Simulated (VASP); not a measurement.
# Pt (P6_3/mmc) in VASP: a series of runs, part 2 of 2

VASP 6.6.1. Earlier steps stand in the parts before.

**3. Relaxation of shape and atoms at fixed volume, PBEsol (14.23 Å³/atom)**

This run uses another cell than the first one, of 14.23 Å³/atom.

Input file INCAR:

```
PREC     = Accurate       # precision mode
ENCUT    = 600            # plane-wave cutoff, eV
EDIFF    = 1E-6           # SCF threshold, eV
ISMEAR   = 0              # smearing method
SIGMA    = 0.1            # smearing width, eV
LREAL    = F              # projectors in reciprocal space
LASPH    = T              # aspherical terms in the spheres
NELM     = 100            # most SCF steps
ALGO     = Normal         # electronic algorithm
ISIF     = 4              # what is computed and relaxed
LWAVE    = F              # write WAVECAR
LCHARG   = F              # write CHGCAR
GGA      = PS             # functional
IBRION   = 2              # ionic algorithm
NSW      = 50             # ionic steps
EDIFFG   = -0.01          # ionic threshold
```

Input file KPOINTS:

```
Automatic mesh
0
Gamma
  18 18 10
```

Input file POSCAR:

```
Pt
1.0
    2.6734501954      0.0000000000      0.0000000000
   -1.3367250977      2.3152757850      0.0000000000
    0.0000000000      0.0000000000      4.5972381267
Pt
2
Direct
    0.6666666667      0.3333333333      0.7500000000
    0.3333333333      0.6666666667      0.2500000000
```

Potentials or basis: VASP PAW PBE potentials, release 64 (Pt).

Started as:

```console
> cat potpaw_PBE.64/Pt/POTCAR > POTCAR
> mpirun -np 1 vasp_std > vasp.out
```

OUTCAR:

```text
PREC = Accurate
   ENCUT = 600
   EDIFF = 1E-6
   ISMEAR = 0
   LREAL = F
   LASPH = T
   NELM = 100
   ISIF = 4
   GGA = PS
   IBRION = 2
   NSW = 50
   EDIFFG = -0.01

 ion  position               nearest neighbor table
   1  0.667  0.333  0.750-   2 2.77   2 2.77   2 2.77   2 2.77   2 2.77   2 2.77
   2  0.333  0.667  0.250-   1 2.77   1 2.77   1 2.77   1 2.77   1 2.77   1 2.77

  LATTYP: Found a hexagonal cell.
 ALAT       =     2.6734501954
 C/A-ratio  =     1.7195899645

  Lattice vectors:

 A1 = (   2.6734501954,   0.0000000000,   0.0000000000)
 A2 = (  -1.3367250977,   2.3152757850,   0.0000000000)
 A3 = (   0.0000000000,   0.0000000000,   4.5972381267)

Analysis of symmetry for initial positions (statically):
=====================================================================
 Subroutine PRICEL returns:
 Original cell was already a primitive cell.

 Routine SETGRP: Setting up the symmetry group for a
 hexagonal supercell.

 Subroutine GETGRP returns: Found 24 space group operations
 (whereof 12 operations were pure point group operations)
 out of a pool of 24 trial point group operations.

The static configuration has the point symmetry D_3d.
 The point group associated with its full space group is D_6h.

Analysis of symmetry for dynamics (positions and initial velocities):
=====================================================================
 Subroutine PRICEL returns:
 Original cell was already a primitive cell.

 Routine SETGRP: Setting up the symmetry group for a
 hexagonal supercell.

 Subroutine GETGRP returns: Found 24 space group operations
 (whereof 12 operations were pure point group operations)
 out of a pool of 24 trial point group operations.

The dynamic configuration has the point symmetry D_3d.
 The point group associated with its full space group is D_6h.

 Subroutine INISYM returns: Found 24 space group operations
 (whereof 12 operations are pure point group operations),
 and found     1 'primitive' translations

----------------------------------------------------------------------------------------

                                     Primitive cell

  volume of cell :      28.4559

  direct lattice vectors                    reciprocal lattice vectors
     2.673450195  0.000000000  0.000000000     0.374048487  0.215956995  0.000000000
    -1.336725098  2.315275785  0.000000000     0.000000000  0.431913989  0.000000000
     0.000000000  0.000000000  4.597238127     0.000000000  0.000000000  0.217521906

  length of vectors
     2.673450195  2.673450195  4.597238127     0.431913989  0.431913989  0.217521906

  position of ions in fractional coordinates (direct lattice)
     0.666666667  0.333333333  0.750000000
     0.333333333  0.666666667  0.250000000

  ion indices of the primitive-cell ions
   primitive index   ion index
                 1           1
                 2           2

----------------------------------------------------------------------------------------

[... 59 lines left out ...]
 SYSTEM =  unknown system
   PREC   = accura    normal or accurate (medium, high low for compatibility)
   ISTART =      0    job   : 0-new  1-cont  2-samecut
   ICHARG =      2    charge: 1-file 2-atom 10-const
   ISPIN  =      1    spin polarized calculation?
   LNONCOLLINEAR =      F non collinear calculations
   LSORBIT =      F    spin-orbit coupling
   LASPH  =      T    aspherical Exc in radial PAW
   ENCUT  =  600.0 eV  44.10 Ry    6.64 a.u.   5.34  5.34  9.18*2*pi/ulx,y,z
   NELM   =    100;   NELMIN=  2; NELMDL= -5     # of ELM steps
   EDIFF  = 0.1E-05   stopping-criterion for ELM
   LREAL  =      F    real-space projection
   EDIFFG = -.1E-01   stopping-criterion for IOM
   NSW    =     50    number of steps for IOM
   IBRION =      2    ionic relax: 0-MD 1-quasi-New 2-CG
   NFREE  =      1    steps in history (QN), initial steepest desc. (CG)
   ISIF   =      4    stress and relaxation
   ISYM   =      2    0-nonsym 1-usesym 2-fastsym
   POTIM  = 0.5000    time-step for ionic-motion
   TEBEG  =    0.0;   TEEND  =   0.0 temperature during run
   PSTRESS=    0.0 pullay stress
   NELECT =      20.0000    total number of electrons
   NUPDOWN=      -1.0000    fix difference up-down
   EMIN   =  10.00;   EMAX   =-10.00  energy-range for DOS
   EFERMI =   0.00;   METHOD = LEGACY
   ISMEAR =     0;   SIGMA  =   0.10  broadening in eV -4-tet -1-fermi 0-gaus
   EFERMI_NEDOS =   21; number of points for ismear=-14 and -15
   IALGO  =     38    algorithm
   IMIX   =      4    mixing-type and parameters
     AMIX     =   0.40;   BMIX     =  1.00
     AMIX_MAG =   1.60;   BMIX_MAG =  1.00
  volume/ion in A,a.u.               =      14.23        96.01
  Fermi-wavevector in a.u.,A,eV,Ry     =   1.455551  2.750593 28.825710  2.118630
  Thomas-Fermi vector in A             =   2.572573
   LORBIT       =      0    0 simple, 1 ext, 2 COOP (PROOUT), +10 PAW based schemes
   GGA     = PS    functional components
   LHFCALC =     F    Hartree Fock is set to
   AEXX    =    0.0000 exact exchange contribution
   IVDW    =     0    specifies the selected vdW correction
   LEPSILON=     F    determine dielectric tensor
   LRPA    =     F    only Hartree local field effects (RPA)
 conjugate gradient relaxation of ions
 non-spin polarized calculation
 Gauss-broadening in eV      SIGMA  =   0.10
  energy-cutoff  :      600.00
  volume of cell :       28.46
 maximum number of plane-waves:       978
 NGX is ok and might be reduce to    24

--------------------------------------- Ionic step        1  -------------------------------------------

 number of electron      20.0000000 magnetization

 Free energy of the ion-electron system (eV)
  ---------------------------------------------------
  ext. energy  EPLUGINS =         0.00000000
  ---------------------------------------------------
  free energy    TOTEN  =       -13.70322379 eV

  energy without entropy =      -13.68590299  energy(sigma->0) =      -13.69456339

------------------------ aborting loop because EDIFF is reached ----------------------------------------

  FORCE on cell =-STRESS in cart. coord.  units (eV):
  Direction    XX          YY          ZZ          XY          YZ          ZX
  --------------------------------------------------------------------------------------
  -------------------------------------------------------------------------------------
  Total        3.6765029      3.6765029      3.4419244      0.0000000     -0.0000000     -0.0000000
  in kB      207.0015826    207.0015826    193.7938932      0.0000000     -0.0000000     -0.0000000
  external PRESSURE =     202.5990194 kB  Pullay stress =       0.0000000 kB
[... 59 lines left out ...]
--------------------------------------- Ionic step        3  -------------------------------------------

 number of electron      20.0000000 magnetization

 Free energy of the ion-electron system (eV)
  ---------------------------------------------------
  ext. energy  EPLUGINS =         0.00000000
  ---------------------------------------------------
  free energy    TOTEN  =       -13.70356334 eV

  energy without entropy =      -13.68587529  energy(sigma->0) =      -13.69471931

 E-fermi :  12.2270     XC(G=0): -13.9713

 val. band max:       12.2262125409   @ k =   0.2778   0.0556   0.0000
 cond. band min:      12.2276867626   @ k =   0.3333   0.1667   0.0000
 fundamental gap:      0.0014742216
 Fermi energy:        12.2270190746

 k-point     1 :       0.0000    0.0000    0.0000
  band No.  band energies     occupation
      1       1.2812      2.00000
      2       4.0865      2.00000
      3       7.6633      2.00000
      4       8.1739      2.00000
      5       8.1739      2.00000
      6       8.6403      2.00000
      7       8.6403      2.00000
      8       9.9833      2.00000
      9       9.9833      2.00000
     10      11.0637      2.00000
     11      11.9625      1.99982
     12      11.9625      1.99982
     13      17.7789      0.00000
     14      27.0252      0.00000
[... 377 lines left out ...]
      1       5.1083      2.00000
      2       5.2257      2.00000
      3       5.6358      2.00000
      4       8.1277      2.00000
      5       8.3197      2.00000
      6       8.4261      2.00000
      7       8.8268      2.00000
      8      11.7486      2.00000
      9      12.0708      1.97285
     10      12.3201      0.18796
     11      14.4043      0.00000
     12      17.7708      0.00000
     13      19.7023      0.00000
     14      21.9387      0.00000

 [... further k-points ...]

------------------------ aborting loop because EDIFF is reached ----------------------------------------

  FORCE on cell =-STRESS in cart. coord.  units (eV):
  Direction    XX          YY          ZZ          XY          YZ          ZX
  --------------------------------------------------------------------------------------
  -------------------------------------------------------------------------------------
  Total        3.5790514      3.5790514      3.5841053     -0.0000000      0.0000000      0.0000000
  in kB      201.5146791    201.5146791    201.7992363     -0.0000000      0.0000000      0.0000000
  external PRESSURE =     201.6095315 kB  Pullay stress =       0.0000000 kB
[... 17 lines left out ...]
  FREE ENERGIE OF THE ION-ELECTRON SYSTEM (eV)
  ---------------------------------------------------
  free  energy   TOTEN  =       -13.7035633355 eV

  energy  without entropy=      -13.6858752882  energy(sigma->0) =      -13.69471931

 reached required accuracy - stopping structural energy minimisation
```

Wall time 66 s (1 thread of AMD EPYC 9R45 (Zen 5), shared host); peak memory 0.21 GiB.

What came out:

| Property | Result |
| --- | --- |
| Free energy | -13.7036 eV |
| Energy gained by relaxing | 0.2 meV/atom |
| Ionic steps | 3 |
| Pressure after relaxing | 20.2 GPa |
| Band gap on the k mesh | zero (bands 10 and 11 overlap by 1.51 eV) |

The path:
```
step  energy change (eV)  largest force (eV/Å)  pressure (GPa)  volume (Å³)
   1              0.0000                0.0000           20.26        28.46
   2             -0.0003                0.0000           20.12        28.46
   3             -0.0003                0.0000           20.16        28.46
```

Final structure:
```
Pt
1.0
     2.67734    0.00000    0.00000
    -1.33867    2.31865    0.00000
     0.00000    0.00000    4.58387
Pt
2
Direct
  0.66667 0.33333 0.75000
  0.33333 0.66667 0.25000
```

Caveat: the PAW data sets were made with another functional, which shifts forces and pressure a little; spin-orbit coupling is left out, which moves the levels of the heavy elements.
